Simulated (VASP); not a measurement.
# AgCl (Cmcm) in VASP: further runs

The runs below take AgCl through single point, with PBE.

All numbers are computed with VASP 6.6.1; they aren't measurements. Logs are shortened: lines on timing, memory, paths and dates and some standing lists are left out, and cuts for length are marked.

## (1) The cell of the first run

The structure is orthorhombic, space group Cmcm (No. 63). The conventional cell has a = 3.665 Å, b = 10.886 Å, c = 3.844 Å, α = 90.00°, β = 90.00°, γ = 90.00°. Ag (site symmetry m2m) has 7 Cl at 2.68 to 3.17 Å and 2 Ag at 2.96 Å within 3.5 Å. Within 3.9 Å of Cl (site symmetry m2m) lie 7 Ag at 2.68 to 3.17 Å and 10 Cl at 3.50 to 3.84 Å.

## (2) Single point, PBE

Contents of INCAR:

```
SYSTEM = AgCl
PREC = Accurate
ENCUT = 520
EDIFF = 1E-7
ISMEAR = -1
SIGMA = 0.05
LREAL = .FALSE.
LASPH = .TRUE.
NELM = 100
ALGO = Normal
ISIF = 2
LWAVE = .FALSE.
LCHARG = .TRUE.
GGA = PE
LELF = .TRUE.
LVHAR = .TRUE.
NBANDS = 26
```

Contents of KPOINTS:

```
Automatic mesh
0
G
  8 8 7
  0 0 0
```

Contents of POSCAR:

```
AgCl
1.0
    1.8327171557     -5.4431635047      0.0000000000
    1.8327171557      5.4431635047      0.0000000000
    0.0000000000      0.0000000000      3.8439324781
Ag Cl
2 2
Direct
    0.6034446000      0.3965554000      0.2500000000
    0.3965554000      0.6034446000      0.7500000000
    0.1345512700      0.8654487300      0.7500000000
    0.8654487300      0.1345512700      0.2500000000
```

Potentials or basis: VASP PAW PBE potentials, release 64 (Ag, Cl).

Started as:

```sh
> cat potpaw_PBE.64/Ag/POTCAR potpaw_PBE.64/Cl/POTCAR > POTCAR
> mpirun -np 1 vasp_std > vasp.out
```

OUTCAR:

```text
SYSTEM = AgCl
   PREC = Accurate
   ENCUT = 520
   EDIFF = 1E-7
   ISMEAR = -1
   LREAL = .FALSE.
   LASPH = .TRUE.
   NELM = 100
   ISIF = 2
   GGA = PE

 ion  position               nearest neighbor table
   1  0.603  0.397  0.250-   3 2.68   3 2.68   3 2.68   3 2.68   4 2.85   2 2.96   2 2.96
   2  0.397  0.603  0.750-   4 2.68   4 2.68   4 2.68   4 2.68   3 2.85   1 2.96   1 2.96
   3  0.135  0.865  0.750-   1 2.68   1 2.68   1 2.68   1 2.68   2 2.85
   4  0.865  0.135  0.250-   2 2.68   2 2.68   2 2.68   2 2.68   1 2.85

  LATTYP: Found a base centered orthorhombic cell.
 ALAT       =     3.6654343114
 B/A-ratio  =     2.9699964819
 C/A-ratio  =     1.0486976853

  Lattice vectors:

 A1 = (   1.8327171557,  -5.4431635047,   0.0000000000)
 A2 = (   1.8327171557,   5.4431635047,   0.0000000000)
 A3 = (   0.0000000000,   0.0000000000,   3.8439324781)

Analysis of symmetry for initial positions (statically):
=====================================================================
 Subroutine PRICEL returns:
 Original cell was already a primitive cell.

 Routine SETGRP: Setting up the symmetry group for a
 base centered orthorhombic supercell.

 Subroutine GETGRP returns: Found  8 space group operations
 (whereof  4 operations were pure point group operations)
 out of a pool of  8 trial point group operations.

The static configuration has the point symmetry C_2h.
 The point group associated with its full space group is D_2h.

Analysis of symmetry for dynamics (positions and initial velocities):
=====================================================================
 Subroutine PRICEL returns:
 Original cell was already a primitive cell.

 Routine SETGRP: Setting up the symmetry group for a
 base centered orthorhombic supercell.

 Subroutine GETGRP returns: Found  8 space group operations
 (whereof  4 operations were pure point group operations)
 out of a pool of  8 trial point group operations.

The dynamic configuration has the point symmetry C_2h.
 The point group associated with its full space group is D_2h.

 Subroutine INISYM returns: Found  8 space group operations
 (whereof  4 operations are pure point group operations),
 and found     1 'primitive' translations

----------------------------------------------------------------------------------------

                                     Primitive cell

  volume of cell :      76.6924

  direct lattice vectors                    reciprocal lattice vectors
     1.832717156 -5.443163505  0.000000000     0.272818966 -0.091858347  0.000000000
[... 90 lines left out ...]
   EDIFF  = 0.1E-06   stopping-criterion for ELM
   LREAL  =      F    real-space projection
   EDIFFG = 0.1E-05   stopping-criterion for IOM
   NSW    =      0    number of steps for IOM
   IBRION =     -1    ionic relax: 0-MD 1-quasi-New 2-CG
   NFREE  =      0    steps in history (QN), initial steepest desc. (CG)
   ISIF   =      2    stress and relaxation
   ISYM   =      2    0-nonsym 1-usesym 2-fastsym
   POTIM  = 0.5000    time-step for ionic-motion
   TEBEG  =    0.0;   TEEND  =   0.0 temperature during run
   PSTRESS=    0.0 pullay stress
   NELECT =      36.0000    total number of electrons
   NUPDOWN=      -1.0000    fix difference up-down
   EMIN   =  10.00;   EMAX   =-10.00  energy-range for DOS
   EFERMI =   0.00;   METHOD = LEGACY
   ISMEAR =    -1;   SIGMA  =   0.05  broadening in eV -4-tet -1-fermi 0-gaus
   EFERMI_NEDOS =   21; number of points for ismear=-14 and -15
   IALGO  =     38    algorithm
   IMIX   =      4    mixing-type and parameters
     AMIX     =   0.40;   BMIX     =  1.00
     AMIX_MAG =   1.60;   BMIX_MAG =  1.00
  volume/ion in A,a.u.               =      19.17       129.39
  Fermi-wavevector in a.u.,A,eV,Ry     =   1.272306  2.404309 22.024591  1.618762
  Thomas-Fermi vector in A             =   2.405191
   LORBIT       =      0    0 simple, 1 ext, 2 COOP (PROOUT), +10 PAW based schemes
   GGA     = PE    functional components
   LHFCALC =     F    Hartree Fock is set to
   AEXX    =    0.0000 exact exchange contribution
   IVDW    =     0    specifies the selected vdW correction
   LEPSILON=     F    determine dielectric tensor
   LRPA    =     F    only Hartree local field effects (RPA)
 non-spin polarized calculation
  energy-cutoff  :      520.00
  volume of cell :       76.69
 maximum number of plane-waves:      2084
 NGX is ok and might be reduce to    48

 number of electron      35.9999999 magnetization

 Free energy of the ion-electron system (eV)
  ---------------------------------------------------
  ext. energy  EPLUGINS =         0.00000000
  ---------------------------------------------------
  free energy    TOTEN  =       -10.54011299 eV

  energy without entropy =      -10.54003285  energy(sigma->0) =      -10.54007292

 E-fermi :   5.3968     XC(G=0): -10.5844

 val. band max:        5.1109646042   @ k =   0.2500   0.2500   0.0000
 cond. band min:       5.5720654727   @ k =   0.0000   0.0000   0.0000
 fundamental gap:      0.4611008685
 Fermi energy:         5.3968286638

 k-point     1 :       0.0000    0.0000    0.0000
  band No.  band energies     occupation
      1     -10.5214      2.00000
      2      -9.8103      2.00000
      3       0.0740      2.00000
      4       1.2838      2.00000
      5       1.5103      2.00000
      6       1.6474      2.00000
[... 685 lines left out ...]
     25      14.6547      0.00000
     26      15.2042      0.00000

 [... further k-points ...]

------------------------ aborting loop because EDIFF is reached ----------------------------------------

  FORCE on cell =-STRESS in cart. coord.  units (eV):
  Direction    XX          YY          ZZ          XY          YZ          ZX
  --------------------------------------------------------------------------------------
  -------------------------------------------------------------------------------------
  Total        2.8117173      2.2847514      2.8690247      0.0000000     -0.0000000      0.0000000
  in kB       58.7394221     47.7306080     59.9366267      0.0000000     -0.0000000      0.0000000
  external PRESSURE =      55.4688856 kB  Pullay stress =       0.0000000 kB

 VOLUME and BASIS-vectors are now :
 -----------------------------------------------------------------------------
  energy-cutoff  :      520.00
  volume of cell :       76.69
      direct lattice vectors                 reciprocal lattice vectors
     1.832717156 -5.443163505  0.000000000     0.272818966 -0.091858347  0.000000000
     1.832717156  5.443163505  0.000000000     0.272818966  0.091858347  0.000000000
     0.000000000  0.000000000  3.843932478     0.000000000  0.000000000  0.260150251

 POSITION                                       TOTAL-FORCE (eV/Angst)
 -----------------------------------------------------------------------------------
      1.83272     -1.12613      0.96098         0.000000      0.017562     -0.000000
      1.83272      1.12613      2.88295         0.000000     -0.017562     -0.000000
      1.83272      3.97839      2.88295         0.000000     -0.057384      0.000000
      1.83272     -3.97839      0.96098         0.000000      0.057384      0.000000
 -----------------------------------------------------------------------------------
    total drift:                                0.000000     -0.000000      0.000000

  FREE ENERGIE OF THE ION-ELECTRON SYSTEM (eV)
  ---------------------------------------------------
  free  energy   TOTEN  =       -10.5401129859 eV

  energy  without entropy=      -10.5400328519  energy(sigma->0) =      -10.54007292
```

OSZICAR:

```text
N       E                     dE             d eps       ncg     rms          rms(c)
DAV:   1     0.240536046790E+03    0.24054E+03   -0.17967E+04  4368   0.131E+03
DAV:   2     0.165959571669E+01   -0.23888E+03   -0.22778E+03  4938   0.288E+02
DAV:   3    -0.108896748015E+02   -0.12549E+02   -0.12459E+02  5210   0.679E+01
DAV:   4    -0.110185510722E+02   -0.12888E+00   -0.12877E+00  4926   0.749E+00
DAV:   5    -0.110202857755E+02   -0.17347E-02   -0.17346E-02  5160   0.892E-01    0.104E+01
DAV:   6    -0.105468503614E+02    0.47344E+00   -0.88993E-01  4820   0.107E+01    0.718E+00
DAV:   7    -0.105459857382E+02    0.86462E-03   -0.39787E-01  4642   0.352E+00    0.293E+00
DAV:   8    -0.105401782411E+02    0.58075E-02   -0.19178E-02  4682   0.136E+00    0.639E-01
DAV:   9    -0.105400258003E+02    0.15244E-03   -0.50163E-03  4962   0.654E-01    0.663E-02
DAV:  10    -0.105400771663E+02   -0.51366E-04   -0.17859E-04  4898   0.106E-01    0.406E-02
DAV:  11    -0.105401128887E+02   -0.35722E-04   -0.37922E-05  4526   0.517E-02    0.122E-02
DAV:  12    -0.105401125979E+02    0.29086E-06   -0.53914E-06  5206   0.294E-02    0.485E-03
DAV:  13    -0.105401130149E+02   -0.41700E-06   -0.13306E-06  4550   0.121E-02    0.142E-03
DAV:  14    -0.105401129859E+02    0.28959E-07   -0.11418E-07  3324   0.237E-03
   1 F= -.10540113E+02 E0= -.10540073E+02  d E =-.801340E-04
```

stdout:

```text
POSCAR found type information on POSCAR AgCl
 POSCAR found :  2 types and       4 ions
 scaLAPACK will be used
 LDA part: xc-table for (Slater+PW92), standard interpolation
 POSCAR, INCAR and KPOINTS ok, starting setup
 FFT: planning ... GRIDC
 FFT: planning ... GRID_SOFT
 FFT: planning ... GRID
 WAVECAR not read
 entering main loop
```

It took 81 s on 1 thread of Intel Xeon 6975P-C (Granite Rapids), shared host; peak memory 0.33 GiB.

What came out:

```
Free energy            : -10.5401 eV
Pressure               : 5.5 GPa
Largest force          : 0.057 eV/Å
Band gap on the k mesh : 0.46 eV (least direct gap 2.10 eV)
```

Forces on the atoms (eV/Å):
```
Ag   0.000  0.018  0.000
Ag   0.000 -0.018  0.000
Cl   0.000 -0.057  0.000
Cl   0.000  0.057  0.000
```

Stress tensor (GPa, compression positive):
```
5.87 0.00 0.00
0.00 4.77 0.00
0.00 0.00 5.99
```

Caveat: the cell stands under pressure; semilocal functionals underestimate gaps, and a narrow one can read as zero.

## (3) Single point, PBE

This run uses another cell than the first one, of 19.58 Å³/atom.

Contents of INCAR:

```
PREC = Accurate ; ENCUT = 520
EDIFF = 1E-6 ; ISMEAR = -1
SIGMA = 0.05 ; LREAL = F
LASPH = T ; NELM = 60
ALGO = Normal ; ISIF = 2
LWAVE = F ; LCHARG = F
GGA = PE ; NBANDS = 26
```

Contents of KPOINTS:

```
Automatic mesh
0
Gamma
  8 8 7
```

Contents of POSCAR:

```
AgCl
1.0
    1.8456240398     -5.4814969051      0.0000000000
    1.8456240398      5.4814969051      0.0000000000
    0.0000000000      0.0000000000      3.8710033171
Ag Cl
2 2
Direct
    0.6034446000      0.3965554000      0.2500000000
    0.3965554000      0.6034446000      0.7500000000
    0.1345512700      0.8654487300      0.7500000000
    0.8654487300      0.1345512700      0.2500000000
```

Potentials or basis: VASP PAW PBE potentials, release 64 (Ag, Cl).

Started as:

```sh
> cat potpaw_PBE.64/Ag/POTCAR potpaw_PBE.64/Cl/POTCAR > POTCAR
> mpirun -np 1 vasp_std > vasp.out
```

OUTCAR:

```text
PREC = Accurate
   ENCUT = 520
   EDIFF = 1E-6
   ISMEAR = -1
   LREAL = F
   LASPH = T
   NELM = 60
   ISIF = 2
   GGA = PE

 ion  position               nearest neighbor table
   1  0.603  0.397  0.250-   3 2.70   3 2.70   3 2.70   3 2.70   4 2.87   2 2.98   2 2.98
   2  0.397  0.603  0.750-   4 2.70   4 2.70   4 2.70   4 2.70   3 2.87   1 2.98   1 2.98
   3  0.135  0.865  0.750-   1 2.70   1 2.70   1 2.70   1 2.70   2 2.87
   4  0.865  0.135  0.250-   2 2.70   2 2.70   2 2.70   2 2.70   1 2.87

  LATTYP: Found a base centered orthorhombic cell.
[... 899 lines left out ...]
  --------------------------------------------------------------------------------------
  -------------------------------------------------------------------------------------
  Total        2.0718574      1.7616452      2.1039544      0.0000000     -0.0000000      0.0000000
  in kB       42.3813212     36.0357090     43.0378882      0.0000000     -0.0000000      0.0000000
  external PRESSURE =      40.4849728 kB  Pullay stress =       0.0000000 kB

 VOLUME and BASIS-vectors are now :
 -----------------------------------------------------------------------------
  energy-cutoff  :      520.00
  volume of cell :       78.32
      direct lattice vectors                 reciprocal lattice vectors
     1.845624040 -5.481496905  0.000000000     0.270911079 -0.091215960  0.000000000
     1.845624040  5.481496905  0.000000000     0.270911079  0.091215960  0.000000000
     0.000000000  0.000000000  3.871003317     0.000000000  0.000000000  0.258330959

 POSITION                                       TOTAL-FORCE (eV/Angst)
 -----------------------------------------------------------------------------------
      1.84562     -1.13406      0.96775         0.000000      0.007373     -0.000000
      1.84562      1.13406      2.90325         0.000000     -0.007373      0.000000
      1.84562      4.00641      2.90325         0.000000     -0.037211     -0.000000
      1.84562     -4.00641      0.96775         0.000000      0.037211     -0.000000
 -----------------------------------------------------------------------------------
    total drift:                                0.000000     -0.000000      0.000000

  FREE ENERGIE OF THE ION-ELECTRON SYSTEM (eV)
  ---------------------------------------------------
  free  energy   TOTEN  =       -10.5896570714 eV

  energy  without entropy=      -10.5895738853  energy(sigma->0) =      -10.58961548
```

OSZICAR:

```text
N       E                     dE             d eps       ncg     rms          rms(c)
DAV:   1     0.240937422909E+03    0.24094E+03   -0.18006E+04  4368   0.130E+03
DAV:   2     0.163576541830E+01   -0.23930E+03   -0.22836E+03  4874   0.289E+02
DAV:   3    -0.109416474570E+02   -0.12577E+02   -0.12485E+02  5194   0.675E+01
DAV:   4    -0.110726933061E+02   -0.13105E+00   -0.13094E+00  5008   0.751E+00
DAV:   5    -0.110744542923E+02   -0.17610E-02   -0.17609E-02  5154   0.892E-01    0.982E+00
DAV:   6    -0.105962755543E+02    0.47818E+00   -0.88916E-01  4816   0.107E+01    0.680E+00
DAV:   7    -0.105953814656E+02    0.89409E-03   -0.39416E-01  4630   0.350E+00    0.290E+00
DAV:   8    -0.105897496654E+02    0.56318E-02   -0.19241E-02  4738   0.135E+00    0.634E-01
DAV:   9    -0.105895611488E+02    0.18852E-03   -0.47263E-03  4958   0.661E-01    0.642E-02
DAV:  10    -0.105896185869E+02   -0.57438E-04   -0.20991E-04  4892   0.109E-01    0.414E-02
DAV:  11    -0.105896580189E+02   -0.39432E-04   -0.44626E-05  4540   0.592E-02    0.148E-02
DAV:  12    -0.105896566297E+02    0.13893E-05   -0.70534E-06  5052   0.351E-02    0.562E-03
DAV:  13    -0.105896570714E+02   -0.44173E-06   -0.13517E-06  3154   0.106E-02
   1 F= -.10589657E+02 E0= -.10589615E+02  d E =-.831861E-04
```

stdout:

```text
POSCAR found type information on POSCAR AgCl
 POSCAR found :  2 types and       4 ions
 scaLAPACK will be used
 LDA part: xc-table for (Slater+PW92), standard interpolation
 POSCAR, INCAR and KPOINTS ok, starting setup
 FFT: planning ... GRIDC
 FFT: planning ... GRID_SOFT
 FFT: planning ... GRID
 WAVECAR not read
 entering main loop
```

Run time: 73 s. Hardware: 1 thread of Intel Xeon 6975P-C (Granite Rapids), shared host; peak memory 0.33 GiB.

What came out:

| Quantity | Value |
| --- | --- |
| Free energy | -10.5897 eV |
| Pressure | 4.0 GPa |
| Largest force | 0.037 eV/Å |
| Band gap on the k mesh | 0.46 eV (least direct gap 2.05 eV) |

Forces in eV/Å, atoms in the order of the input:
```
Ag   0.000  0.007  0.000
Ag   0.000 -0.007  0.000
Cl   0.000 -0.037  0.000
Cl   0.000  0.037  0.000
```

Stress tensor (GPa, compression positive):
```
4.24 0.00 0.00
0.00 3.60 0.00
0.00 0.00 4.30
```

Caveat: the cell stands under pressure; semilocal functionals underestimate gaps, and a narrow one can read as zero. A k mesh can miss the band edges.
